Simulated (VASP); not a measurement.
Wanted: the native input for a VASP 6.6.1 run.

```
Task                   : single point
Functional             : PBEsol
Potentials or basis    : VASP PAW PBE potentials, release 64 (Ti_sv, Al)
Cutoff                 : 520 eV
k mesh                 : 18 × 18 × 10
Occupations            : gaussian, width 0.15 eV
Spin                   : no spin polarisation
Dipole correction      : no
Further INCAR settings : ALGO = Fast; EDIFF = 1e-06; NBANDS = 14
```

The structure of TiAl lies in POSCAR:

```
TiAl
1.0
    2.8672622327      0.0000000000      0.0000000000
   -1.4336311163      2.4831219328      0.0000000000
    0.0000000000      0.0000000000      4.6780830000
Ti Al
1 1
Direct
   -0.0898888926     -0.0402718846      0.0000000000
    0.3333333333      0.6666666667      0.5000000000
```

This cell differs from its parent crystal: atom 1 (Ti) moved by (-0.200, -0.100) A along x and y.

These files were run (other wordings do the same):

INCAR

```
SYSTEM = TiAl
  ALGO = Fast
  EDIFF = 1E-6
  ENCUT = 520
  GGA = PS
  ISIF = 2
  ISMEAR = 0
  LASPH = .TRUE.
  LCHARG = .TRUE.
  LELF = .TRUE.
  LREAL = .FALSE.
  LVHAR = .TRUE.
  LWAVE = .FALSE.
  NBANDS = 14
  NELM = 60
  PREC = Accurate
  SIGMA = 0.15
```

KPOINTS

```
k-points
0
G
  18 18 10
  0 0 0
```

Potentials or basis: VASP PAW PBE potentials, release 64 (Ti_sv, Al).

The run is started by

```bash
$ cat potpaw_PBE.64/Ti_sv/POTCAR potpaw_PBE.64/Al/POTCAR > POTCAR
$ mpirun -np 1 vasp_std > vasp.out
```

Results of the run:

The pressure is -2.5 GPa and the largest force is 0.539 eV/Å. The band gap on the k mesh is zero (an odd number of electrons rules out a gap without spin polarisation).

Caveat: the cell differs from its parent crystal (atom 1 (Ti) moved by (-0.200, -0.100) A along x and y); the PAW data sets were made with another functional, which shifts forces and pressure a little.

Wall time 25 min on 1 thread of Intel Xeon 8259CL, with other jobs on the host, peak memory 0.57 GiB.
